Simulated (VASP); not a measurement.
Input of a VASP 6.6.1 run:

INCAR

```
SYSTEM = Mo
PREC = Accurate ; ENCUT = 520
EDIFF = 1E-7 ; ISMEAR = 0
SIGMA = 0.1 ; LREAL = .False.
LASPH = .True. ; NELM = 60
ALGO = Fast ; ISIF = 2
LWAVE = .False. ; LCHARG = .False.
GGA = PS ; NBANDS = 21
```

The input KPOINTS:

```
regular mesh
0
Gamma
  18 18 18
  0 0 0
```

File POSCAR:

```
Mo
1.0
   -2.5042927638      2.5042927638      1.3017997183
    2.5042927638     -2.5042927638      1.3017997183
    2.5042927638      2.5042927638     -1.3017997183
Mo
2
Direct
    0.0000000000      0.0000000000      0.0000000000
    0.7500000000      0.2500000000      0.5000000000
```

Potentials or basis: VASP PAW PBE potentials, release 64 (Mo_sv).

Launch:

```console
$ cat potpaw_PBE.64/Mo_sv/POTCAR > POTCAR
$ mpirun -np 1 vasp_std > vasp.out
```

Problem. Estimate the pressure.

Solution. 0.5 GPa.

Problem. Estimate the band gap on the k mesh.

Solution. Zero (bands 14 and 15 overlap by 2.83 eV).

Caveat: the PAW data sets were made with another functional, which shifts forces and pressure a little.

Time and hardware: the PBEsol single point behind this (2 atoms in its input) took 6.2 min (wall time) on one MPI rank of virtual AMD Turin. The host was shared, so the time is rough.
